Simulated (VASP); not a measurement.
Set up this calculation in VASP 6.6.1, as the native input.

* Task: single point
* Functional: PBE
* Potentials or basis: VASP PAW PBE potentials, release 64 (Pt, Te)
* Cutoff: 500 eV
* k mesh: 9 × 9 × 9
* Occupations: fermi-dirac, width 0.05 eV
* Spin: no spin polarisation
* Dipole correction: no
* Further INCAR settings: ALGO = Normal; EDIFF = 1e-06; NBANDS = 15

The structure of TePt (zincblende type) lies in POSCAR:

```
TePt
1.0
    0.0000000000      3.0747733184      3.0747733184
    3.0747733184      0.0000000000      3.0747733184
    3.0747733184      3.0747733184      0.0000000000
Pt Te
1 1
Direct
    0.0000000000      0.0000000000      0.0000000000
    0.2500000000      0.2500000000      0.2500000000
```

One way to write it, as run:

INCAR

```
SYSTEM = TePt
ALGO = Normal
EDIFF = 1E-6
ENCUT = 500
GGA = PE
GGA_COMPAT = .False.
ISIF = 2
ISMEAR = -1
LASPH = .True.
LCHARG = .False.
LREAL = .False.
LWAVE = .False.
NBANDS = 15
NELM = 120
PREC = Accurate
SIGMA = 0.05
```

KPOINTS

```
k-points
0
Gamma
  9 9 9
  0 0 0
```

Potentials or basis: VASP PAW PBE potentials, release 64 (Pt, Te).

The run is started by

```sh
$ cat potpaw_PBE.64/Pt/POTCAR potpaw_PBE.64/Te/POTCAR > POTCAR
$ mpirun -np 1 vasp_std > vasp.out
```

Results of the run:

* Pressure: -4.4 GPa
* Band gap on the k mesh: zero (bands 8 and 9 overlap by 3.35 eV)

Caveat: the cell stands under tension; spin-orbit coupling is left out, which moves the levels of the heavy elements.

Run time: 14 s on 1 thread of Intel Xeon 8481C, on a shared host, peak memory 0.19 GiB.
